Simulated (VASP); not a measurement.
# ZnSe: vibrations by perturbation theory with LDA

Crystal: ZnSe.

```
Zn Se
1.0
     0.00000    2.81132    2.81132
     2.81132    0.00000    2.81132
     2.81132    2.81132    0.00000
Zn Se
1 1
Direct
  0.00000 0.00000 0.00000
  0.75000 0.75000 0.75000
```

```yaml
Program: VASP 6.6.1
Task: vibrations by perturbation theory
Functional: LDA
Potentials_or_basis: VASP PAW LDA potentials, release 64 (Zn, Se)
Cutoff: 520 eV
k_mesh: 8 × 8 × 8
Occupations: gaussian, width 0.01 eV
Spin: no spin polarisation
Dipole_correction: no
Further_INCAR_settings: ALGO = Normal; EDIFF = 1e-08; IBRION = 8; NSW = 1
```

```
Highest phonon frequency at Γ, LO-TO splitting left out : 209 cm⁻¹
```

Phonon frequencies in cm⁻¹ (negative: imaginary):
```csv
q point,frequencies
"(0.000, 0.000, 0.000)",0 0 0 209 209 209
```

It took 2.9 min on 1 thread of Intel(R) Xeon(R) Platinum 8259CL CPU @ 2.50GHz (Skylake/Cascade Lake), on a shared host, peak memory 0.28 GiB.

Caveat: the cell stands under pressure or tension, which shifts response properties.
